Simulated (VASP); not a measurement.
# ScCu (P4/mmm) in VASP: further runs

Runs on ScCu. Level: LDA. Tasks: single point.

Program: VASP 6.6.1. These are calculated values, not measurements. Logs are shortened: lines on timing, memory, paths and dates and some standing lists are left out, and cuts for length are marked.

### 1 The cell of the first run

The structure is tetragonal, space group P4/mmm (No. 123). Conventional cell: a = 3.191 Å, b = 3.191 Å, c = 3.256 Å, α = 90.00°, β = 90.00°, γ = 90.00°. Within 3.7 Å of Sc (site symmetry 4/mmm) lie 8 Cu at 2.78 Å and 6 Sc at 3.19 to 3.26 Å. Cu (site symmetry 4/mmm) has 8 Sc at 2.78 Å and 6 Cu at 3.19 to 3.26 Å within 3.7 Å.

### 2 Single point, LDA (equal xx and yy strain of -2 %)

Contents of INCAR:

```
SYSTEM = ScCu
ALGO = Normal
EDIFF = 1E-7
ENCUT = 520
GGA = CA
ISIF = 2
ISMEAR = -1
LASPH = .TRUE.
LCHARG = .FALSE.
LREAL = .FALSE.
LWAVE = .FALSE.
NBANDS = 18
NELM = 60
PREC = Accurate
SIGMA = 0.05
```

Contents of KPOINTS:

```
k-points
0
G
  11 11 11
  0 0 0
```

Contents of POSCAR:

```
ScCu
1.0
    3.1908800000      0.0000000000      0.0000000000
    0.0000000000      3.1908800000      0.0000000000
    0.0000000000      0.0000000000      3.2560000000
Sc Cu
1 1
Direct
    0.5000000000      0.5000000000      0.5000000000
    0.0000000000      0.0000000000      0.0000000000
```

Potentials or basis: VASP PAW LDA potentials, release 64 (Sc_sv, Cu).

Run with:

```sh
> cat potpaw_LDA.64/Sc_sv/POTCAR potpaw_LDA.64/Cu/POTCAR > POTCAR
> mpirun -np 1 vasp_std > vasp.out
```

OUTCAR:

```text
SYSTEM = ScCu
   EDIFF = 1E-7
   ENCUT = 520
   GGA = CA
   ISIF = 2
   ISMEAR = -1
   LASPH = .TRUE.
   LREAL = .FALSE.
   NELM = 60
   PREC = Accurate

 ion  position               nearest neighbor table
   1  0.500  0.500  0.500-   2 2.78   2 2.78   2 2.78   2 2.78   2 2.78   2 2.78   2 2.78   2 2.78

   2  0.000  0.000  0.000-   1 2.78   1 2.78   1 2.78   1 2.78   1 2.78   1 2.78   1 2.78   1 2.78

  LATTYP: Found a simple tetragonal cell.
 ALAT       =     3.1908800000
 C/A-ratio  =     1.0204081633

  Lattice vectors:

 A1 = (   3.1908800000,   0.0000000000,   0.0000000000)
 A2 = (   0.0000000000,   3.1908800000,   0.0000000000)
 A3 = (   0.0000000000,   0.0000000000,   3.2560000000)

Analysis of symmetry for initial positions (statically):
=====================================================================
 Subroutine PRICEL returns:
 Original cell was already a primitive cell.

 Routine SETGRP: Setting up the symmetry group for a
 simple tetragonal supercell.

 Subroutine GETGRP returns: Found 16 space group operations
 (whereof 16 operations were pure point group operations)
 out of a pool of 16 trial point group operations.

The static configuration has the point symmetry D_4h.

Analysis of symmetry for dynamics (positions and initial velocities):
=====================================================================
 Subroutine PRICEL returns:
 Original cell was already a primitive cell.

 Routine SETGRP: Setting up the symmetry group for a
 simple tetragonal supercell.

 Subroutine GETGRP returns: Found 16 space group operations
 (whereof 16 operations were pure point group operations)
 out of a pool of 16 trial point group operations.

The dynamic configuration has the point symmetry D_4h.

 Subroutine INISYM returns: Found 16 space group operations
 (whereof 16 operations are pure point group operations),
 and found     1 'primitive' translations

----------------------------------------------------------------------------------------

                                     Primitive cell

  volume of cell :      33.1517

  direct lattice vectors                    reciprocal lattice vectors
     3.190880000  0.000000000  0.000000000     0.313393171  0.000000000  0.000000000
     0.000000000  3.190880000  0.000000000     0.000000000  0.313393171  0.000000000
     0.000000000  0.000000000  3.256000000     0.000000000  0.000000000  0.307125307

  length of vectors
     3.190880000  3.190880000  3.256000000     0.313393171  0.313393171  0.307125307

  position of ions in fractional coordinates (direct lattice)
     0.500000000  0.500000000  0.500000000
     0.000000000  0.000000000  0.000000000

  ion indices of the primitive-cell ions
   primitive index   ion index
                 1           1
                 2           2

----------------------------------------------------------------------------------------

 KPOINTS: k-points

Automatic generation of k-mesh.
 Grid dimensions read from file:
 generate k-points for:   11   11   11

 Generating k-lattice:

  Cartesian coordinates                     Fractional coordinates (reciprocal lattice)
     0.028490288  0.000000000  0.000000000     0.090909091  0.000000000  0.000000000
     0.000000000  0.028490288  0.000000000     0.000000000  0.090909091  0.000000000
     0.000000000  0.000000000  0.027920482     0.000000000  0.000000000  0.090909091

  Length of vectors
     0.028490288  0.028490288  0.027920482

  Shift w.r.t. Gamma in fractional coordinates (k-lattice)
     0.000000000  0.000000000  0.000000000

 Subroutine IBZKPT returns following result:
 ===========================================

 Found    126 irreducible k-points:

 Following reciprocal coordinates:
            Coordinates               Weight
  0.000000  0.000000  0.000000      1.000000
  0.090909  0.000000  0.000000      4.000000
  0.181818  0.000000  0.000000      4.000000
  0.272727  0.000000  0.000000      4.000000
  0.363636  0.000000  0.000000      4.000000
  0.454545  0.000000  0.000000      4.000000
[... 16 lines left out ...]
  0.090909  0.000000  0.090909      8.000000
  0.181818  0.000000  0.090909      8.000000
 [... further k-points ...]
   k-points           NKPTS =    126   k-points in BZ     NKDIM =    126   number of bands    NBANDS=     18
   number of dos      NEDOS =    301   number of ions     NIONS =      2
   total plane-waves  NPLWV =  13824
   dimension x,y,z NGX =    24 NGY =   24 NGZ =   24
   dimension x,y,z NGXF=    48 NGYF=   48 NGZF=   48
   ions per type =               1   1
   NGX,Y,Z   is equivalent  to a cutoff of  12.50, 12.50, 12.25 a.u.
   NGXF,Y,Z  is equivalent  to a cutoff of  25.01, 25.01, 24.51 a.u.
 SYSTEM =  ScCu
   PREC   = accura    normal or accurate (medium, high low for compatibility)
   ISTART =      0    job   : 0-new  1-cont  2-samecut
   ICHARG =      2    charge: 1-file 2-atom 10-const
   ISPIN  =      1    spin polarized calculation?
   LNONCOLLINEAR =      F non collinear calculations
   LSORBIT =      F    spin-orbit coupling
   LASPH  =      T    aspherical Exc in radial PAW
   ENCUT  =  520.0 eV  38.22 Ry    6.18 a.u.   5.93  5.93  6.05*2*pi/ulx,y,z
   NELM   =     60;   NELMIN=  2; NELMDL= -5     # of ELM steps
   EDIFF  = 0.1E-06   stopping-criterion for ELM
   LREAL  =      F    real-space projection
   EDIFFG = 0.1E-05   stopping-criterion for IOM
   NSW    =      0    number of steps for IOM
   IBRION =     -1    ionic relax: 0-MD 1-quasi-New 2-CG
   NFREE  =      0    steps in history (QN), initial steepest desc. (CG)
   ISIF   =      2    stress and relaxation
   ISYM   =      2    0-nonsym 1-usesym 2-fastsym
   POTIM  = 0.5000    time-step for ionic-motion
   TEBEG  =    0.0;   TEEND  =   0.0 temperature during run
   PSTRESS=    0.0 pullay stress
   NELECT =      22.0000    total number of electrons
   NUPDOWN=      -1.0000    fix difference up-down
   EMIN   =  10.00;   EMAX   =-10.00  energy-range for DOS
   EFERMI =   0.00;   METHOD = LEGACY
   ISMEAR =    -1;   SIGMA  =   0.05  broadening in eV -4-tet -1-fermi 0-gaus
   EFERMI_NEDOS =   21; number of points for ismear=-14 and -15
   IALGO  =     38    algorithm
   IMIX   =      4    mixing-type and parameters
     AMIX     =   0.40;   BMIX     =  1.00
     AMIX_MAG =   1.60;   BMIX_MAG =  1.00
  volume/ion in A,a.u.               =      16.58       111.86
  Fermi-wavevector in a.u.,A,eV,Ry     =   1.427953  2.698440 27.742960  2.039050
  Thomas-Fermi vector in A             =   2.548067
   LORBIT       =      0    0 simple, 1 ext, 2 COOP (PROOUT), +10 PAW based schemes
   GGA     = CA    functional components
   LHFCALC =     F    Hartree Fock is set to
   AEXX    =    0.0000 exact exchange contribution
   IVDW    =     0    specifies the selected vdW correction
   LEPSILON=     F    determine dielectric tensor
   LRPA    =     F    only Hartree local field effects (RPA)
 non-spin polarized calculation
  energy-cutoff  :      520.00
  volume of cell :       33.15
 maximum number of plane-waves:       910
 NGX is ok and might be reduce to    24

 number of electron      22.0000012 magnetization

 Free energy of the ion-electron system (eV)
  ---------------------------------------------------
  ext. energy  EPLUGINS =         0.00000000
  ---------------------------------------------------
  free energy    TOTEN  =       -11.95124141 eV

  energy without entropy =      -11.93772132  energy(sigma->0) =      -11.94448137

 E-fermi :   5.6146     XC(G=0): -11.6289

 val. band max:        5.6100993909   @ k =   0.2727   0.0909   0.0000
 cond. band min:       5.6152865337   @ k =   0.3636   0.2727   0.2727
 fundamental gap:      0.0051871428
 Fermi energy:         5.6146029471

 k-point     1 :       0.0000    0.0000    0.0000
  band No.  band energies     occupation
      1     -43.3780      2.00000
      2     -22.2369      2.00000
      3     -22.2234      2.00000
      4     -22.2234      2.00000
      5      -1.5888      2.00000
      6       1.5797      2.00000
[... 10 lines left out ...]
     17      12.7965      0.00000
     18      12.7965      0.00000

 k-point     2 :       0.0909    0.0000    0.0000
  band No.  band energies     occupation
      1     -43.3757      2.00000
      2     -22.2473      2.00000
      3     -22.2349      2.00000
      4     -22.2215      2.00000
      5      -1.4468      2.00000
      6       1.6138      2.00000
[... 10 lines left out ...]
     17      12.6288      0.00000
     18      13.1579      0.00000

 k-point     3 :       0.1818    0.0000    0.0000
  band No.  band energies     occupation
      1     -43.3694      2.00000
      2     -22.3110      2.00000
      3     -22.2295      2.00000
      4     -22.2163      2.00000
      5      -1.0319      2.00000
      6       1.7034      2.00000
[... 10 lines left out ...]
     17      13.5742      0.00000
     18      14.0556      0.00000

 k-point     4 :       0.2727    0.0000    0.0000
  band No.  band energies     occupation
      1     -43.3611      2.00000
      2     -22.3933      2.00000
      3     -22.2225      2.00000
      4     -22.2094      2.00000
      5      -0.3791      2.00000
      6       1.8246      2.00000
[... 375 lines left out ...]
      4     -22.2219      2.00000
      5      -1.4525      2.00000
      6       1.6180      2.00000
[... 10 lines left out ...]
     17      13.1463      0.00000
     18      13.1463      0.00000

 k-point    23 :       0.0909    0.0000    0.0909
  band No.  band energies     occupation
      1     -43.3738      2.00000
      2     -22.2551      2.00000
      3     -22.2454      2.00000
      4     -22.2199      2.00000
      5      -1.3128      2.00000
      6       1.6495      2.00000
[... 10 lines left out ...]
     17      12.5122      0.00000
     18      13.4685      0.00000

 k-point    24 :       0.1818    0.0000    0.0909
  band No.  band energies     occupation
      1     -43.3676      2.00000
      2     -22.3091      2.00000
      3     -22.2490      2.00000
      4     -22.2146      2.00000
      5      -0.9055      2.00000
      6       1.7304      2.00000
[... 10 lines left out ...]
     17      12.9343      0.00000
     18      14.2945      0.00000

 [... further k-points ...]

------------------------ aborting loop because EDIFF is reached ----------------------------------------

  FORCE on cell =-STRESS in cart. coord.  units (eV):
  Direction    XX          YY          ZZ          XY          YZ          ZX
  --------------------------------------------------------------------------------------
  -------------------------------------------------------------------------------------
  Total       -0.7321217     -0.7321217     -0.9015088      0.0000000      0.0000000      0.0000000
  in kB      -35.3824986    -35.3824986    -43.5687637      0.0000000      0.0000000      0.0000000
  external PRESSURE =     -38.1112536 kB  Pullay stress =       0.0000000 kB

 VOLUME and BASIS-vectors are now :
 -----------------------------------------------------------------------------
  energy-cutoff  :      520.00
  volume of cell :       33.15
      direct lattice vectors                 reciprocal lattice vectors
     3.190880000  0.000000000  0.000000000     0.313393171  0.000000000  0.000000000
     0.000000000  3.190880000  0.000000000     0.000000000  0.313393171  0.000000000
     0.000000000  0.000000000  3.256000000     0.000000000  0.000000000  0.307125307

 POSITION                                       TOTAL-FORCE (eV/Angst)
 -----------------------------------------------------------------------------------
      1.59544      1.59544      1.62800         0.000000      0.000000      0.000000
      0.00000      0.00000      0.00000         0.000000      0.000000      0.000000
 -----------------------------------------------------------------------------------
    total drift:                                0.000000      0.000000     -0.000000

  FREE ENERGIE OF THE ION-ELECTRON SYSTEM (eV)
  ---------------------------------------------------
  free  energy   TOTEN  =       -11.9512414107 eV

  energy  without entropy=      -11.9377213234  energy(sigma->0) =      -11.94448137
```

Wall time 39 s (1 thread of Oxide Virtual Turin-like, shared host); peak memory 0.15 GiB.

What came out:

```
Free energy            : -11.9512 eV
Pressure               : -3.8 GPa
Band gap on the k mesh : zero (bands 11 and 12 overlap by 1.90 eV)
```

Caveat: the cell differs from its parent crystal (equal xx and yy strain of -2 %); the cell stands under tension.

### 3 Single point, LDA (equal xx and yy strain of -1 %)

Contents of INCAR:

```
SYSTEM = ScCu
PREC     = Accurate       ! precision mode
ENCUT    = 520            ! plane-wave cutoff, eV
EDIFF    = 1E-6           ! SCF threshold, eV
ISMEAR   = -1             ! smearing method
SIGMA    = 0.05           ! smearing width, eV
LREAL    = .FALSE.        ! projectors in reciprocal space
LASPH    = .TRUE.         ! aspherical terms in the spheres
NELM     = 100            ! most SCF steps
ALGO     = Normal         ! electronic algorithm
ISIF     = 2              ! what is computed and relaxed
LWAVE    = .FALSE.        ! write WAVECAR
LCHARG   = .TRUE.         ! write CHGCAR
LELF     = .TRUE.         ! ELF
LVHAR    = .TRUE.       
NBANDS   = 18             ! bands
```

Contents of KPOINTS:

```
regular mesh
0
G
  11 11 11
  0 0 0
```

Contents of POSCAR:

```
ScCu
1.0
    3.2234400000      0.0000000000      0.0000000000
    0.0000000000      3.2234400000      0.0000000000
    0.0000000000      0.0000000000      3.2560000000
Sc Cu
1 1
Direct
    0.5000000000      0.5000000000      0.5000000000
    0.0000000000      0.0000000000      0.0000000000
```

Potentials or basis: VASP PAW LDA potentials, release 64 (Sc_sv, Cu).

Run with:

```sh
> cat potpaw_LDA.64/Sc_sv/POTCAR potpaw_LDA.64/Cu/POTCAR > POTCAR
> mpirun -np 1 vasp_std > vasp.out
```

It took 62 s on 1 thread of Oxide Virtual Turin-like, shared host; peak memory 0.15 GiB.

The run converged. Its results:

- Free energy: -11.9324 eV
- Pressure: -5.4 GPa
- Band gap on the k mesh: zero (bands 11 and 12 overlap by 1.86 eV)

Stress tensor (GPa, compression positive):
```
-5.26  0.00  0.00
 0.00 -5.26  0.00
 0.00  0.00 -5.64
```

Levels at points of the mesh, in eV from the Fermi level:
```
           k point  band 9  band 10  band 11  band 12  band 13  band 14
(0.00, 0.00, 0.00)   -3.09    -3.08     0.47     0.50     3.19     3.19
```

Caveat: the cell differs from its parent crystal (equal xx and yy strain of -1 %); the cell stands under tension.

### 4 Single point, LDA (equal xx and yy strain of +1 %)

Contents of INCAR:

```
SYSTEM = ScCu
  ALGO = Normal
  EDIFF = 1E-6
  ENCUT = 520
  ISIF = 2
  ISMEAR = -1
  LASPH = .True.
  LCHARG = .False.
  LREAL = .False.
  LWAVE = .False.
  NBANDS = 18
  NELM = 80
  PREC = Accurate
  SIGMA = 0.05
```

Contents of KPOINTS:

```
k-points
0
Gamma
  11 11 11
  0 0 0
```

Contents of POSCAR:

```
ScCu
1.0
    3.2885600000      0.0000000000      0.0000000000
    0.0000000000      3.2885600000      0.0000000000
    0.0000000000      0.0000000000      3.2560000000
Sc Cu
1 1
Direct
    0.5000000000      0.5000000000      0.5000000000
    0.0000000000      0.0000000000      0.0000000000
```

Run with:

```sh
> cat potpaw_LDA.64/Sc_sv/POTCAR potpaw_LDA.64/Cu/POTCAR > POTCAR
> mpirun -np 1 vasp_std > vasp.out
```

It took 45 s on 1 thread of Oxide Virtual Turin-like, shared host; peak memory 0.16 GiB.

Results (log left out):

```
Free energy            : -11.8718 eV
Pressure               : -8.4 GPa
Band gap on the k mesh : zero (bands 11 and 12 overlap by 1.75 eV)
```

Stress tensor (GPa, compression positive):
```
-8.50  0.00  0.00
 0.00 -8.50  0.00
 0.00  0.00 -8.14
```

Levels at points of the mesh, in eV from the Fermi level:
```
           k point  band 7  band 8  band 9  band 10  band 11  band 12  band 13  band 14  band 15  band 16
(0.00, 0.00, 0.00)   -3.78   -3.00   -2.98    -2.98     0.46     0.49     3.04     3.06     3.06     6.59
```

Caveat: the cell differs from its parent crystal (equal xx and yy strain of +1 %); the cell stands under tension.

### 5 Single point, LDA (equal xx and yy strain of +2 %)

Contents of INCAR:

```
ALGO = Normal
EDIFF = 1E-7
ENCUT = 520
ISIF = 2
ISMEAR = -1
LASPH = True
LCHARG = False
LREAL = False
LWAVE = False
NBANDS = 18
NELM = 100
PREC = Accurate
SIGMA = 0.05
```

Contents of KPOINTS:

```
k-points
0
Gamma
  11 11 11
```

Contents of POSCAR:

```
ScCu
1.0
    3.3211200000      0.0000000000      0.0000000000
    0.0000000000      3.3211200000      0.0000000000
    0.0000000000      0.0000000000      3.2560000000
Sc Cu
1 1
Direct
    0.5000000000      0.5000000000      0.5000000000
    0.0000000000      0.0000000000      0.0000000000
```

Run with:

```sh
> cat potpaw_LDA.64/Sc_sv/POTCAR potpaw_LDA.64/Cu/POTCAR > POTCAR
> mpirun -np 1 vasp_std > vasp.out
```

It took 87 s on 1 thread of Oxide Virtual Turin-like, shared host; peak memory 0.17 GiB.

It converged, with:

- Free energy: -11.8310 eV
- Pressure: -9.8 GPa
- Band gap on the k mesh: zero (bands 11 and 12 overlap by 1.69 eV)

Stress tensor (GPa, compression positive):
```
-10.10   0.00   0.00
  0.00 -10.10   0.00
  0.00   0.00  -9.33
```

Levels at points of the mesh, in eV from the Fermi level:
```csv
k point,band 9,band 10,band 11,band 12,band 13,band 14
"(0.00, 0.00, 0.00)",-2.93,-2.93,0.43,0.49,2.95,3.00
```

Caveat: the cell differs from its parent crystal (equal xx and yy strain of +2 %); the cell stands under tension.

### 6 Summary

```csv
cell,gap on the mesh (eV),pressure (GPa)
"a = 3.191, b = 3.191, c = 3.256 Å, 2 atoms",none,-3.8
"a = 3.223, b = 3.223, c = 3.256 Å, 2 atoms",none,-5.4
"a = 3.289, b = 3.289, c = 3.256 Å, 2 atoms",none,-8.4
"a = 3.321, b = 3.321, c = 3.256 Å, 2 atoms",none,-9.8
```

Alike in all rows: task single point; level LDA; potentials or basis VASP PAW LDA potentials, release 64 (Sc_sv, Cu); no spin polarisation; k mesh 11 × 11 × 11; cutoff (eV) 520; smearing fermi-dirac 0.05 eV.

Caveats: the cell stands under tension.

Total energies depend on the potentials used, so only differences within one code and one set of settings carry meaning.
